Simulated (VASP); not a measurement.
A run of VASP 6.6.1:

Contents of INCAR:

```
  PREC = Accurate
  ENCUT = 1010
  EDIFF = 1E-6
  ISMEAR = 0
  SIGMA = 0.03
  LREAL = False
  LASPH = True
  NELM = 120
  ALGO = Normal
  ISIF = 2
  LWAVE = False
  LCHARG = False
  LDIPOL = True
  IDIPOL = 3
  DIPOL = 0.5 0.5 0.500
  GGA = PE
  NBANDS = 39
  GGA_COMPAT = False
  NELMDL = -8
```

File KPOINTS:

```
Automatic mesh
0
Gamma
  12 12 1
```

POSCAR

```
C5F
1.0
    2.5254914409      0.0000000290      0.0000000000
   -1.2627457456      2.1871397304      0.0000000000
    0.0000000000      0.0000000000     25.2837246976
C F
10 2
Direct
    1.0000000000      0.0000000000      0.3268800028
    0.6666666667      0.3333333333      0.3468775427
    0.6666666667      0.3333333333      0.4082477610
    0.3333333333      0.6666666667      0.4286427755
    0.3333333333      0.6666666667      0.4898047347
    0.0000000000      0.0000000000      0.5101972293
    0.0000000000      0.0000000000      0.5713592029
    0.6666666667      0.3333333333      0.5917542364
    0.6666666667      0.3333333333      0.6531244419
    0.3333333333      0.6666666667      0.6731219978
    0.3333333333      0.6666666667      0.7272870596
    1.0000000000      0.0000000000      0.2727149194
```

Potentials or basis: VASP PAW PBE potentials, release 64 (C_h, F_h).

The run is started by

```sh
$ cat potpaw_PBE.64/C_h/POTCAR potpaw_PBE.64/F_h/POTCAR > POTCAR
$ mpirun -np 1 vasp_std > vasp.out
```

Hardware: 1 thread of Intel(R) Xeon(R) Platinum 8375C CPU @ 2.90GHz (Ice Lake), on a shared host.

Q: How long does it take, and how much memory?

A: Wall time 7.6 min on 1 thread of Intel(R) Xeon(R) Platinum 8375C CPU @ 2.90GHz (Ice Lake) (shared host), peak memory 0.59 GiB. Counts: scf iterations 24, k points 19.
